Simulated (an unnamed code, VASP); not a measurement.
Rb2ClF in VASP and in the unnamed code

```
F Cl Rb
1.0
     2.14755    1.23989    7.13338
    -2.14755    1.23989    7.13338
     0.00000   -2.47978    7.13338
F Cl Rb
1 1 2
Direct
  0.00000 0.00000 0.00000
  0.50000 0.50000 0.50000
  0.26339 0.26339 0.26339
  0.73661 0.73661 0.73661
```

Alike in both runs: task single point; functional r2SCAN; k mesh 6 × 6 × 6; no spin polarisation.

|  | VASP | unnamed code |
| --- | --- | --- |
| version | VASP 6.6.1 | unnamed code |
| potentials or method | VASP PAW PBE potentials, release 64 (F, Cl, Rb_sv) | plane waves, PAW |
| plane-wave cutoff (eV) | 520 | 500 |
| occupations | gaussian, width 0.01 eV | fixed |
| valence electrons in the cell | 32 | 32 |

|  | VASP | unnamed code | unnamed code less VASP |
| --- | --- | --- | --- |
| gap on the k mesh at the Fermi level (eV) | 5.49 | 5.49 | -0.002 |
| pressure (GPa) | 0.0 | 0.0 | +0.01 |

VASP's potentials were made for PBE, not for r2SCAN.

Cost of the runs:

|  | VASP | unnamed code |
| --- | --- | --- |
| wall time | not given | 6.8 s |
| run on | 1 core | 2 threads |
| processor | Intel Xeon Platinum 8259CL (Skylake/Cascade Lake) | Arm Neoverse V1 |
| launch command | `mpirun -np 1 vasp_std > vasp.out` | `dft run input.yaml --threads 2 --pin off --max-ram 2764MiB --backend cpu --events-out ev --progress --plain --runs-dir out` |

Each time is that of a single run on a host shared with other jobs, which can slow it. A time includes anything else that the run computed. The unnamed code was a development build.
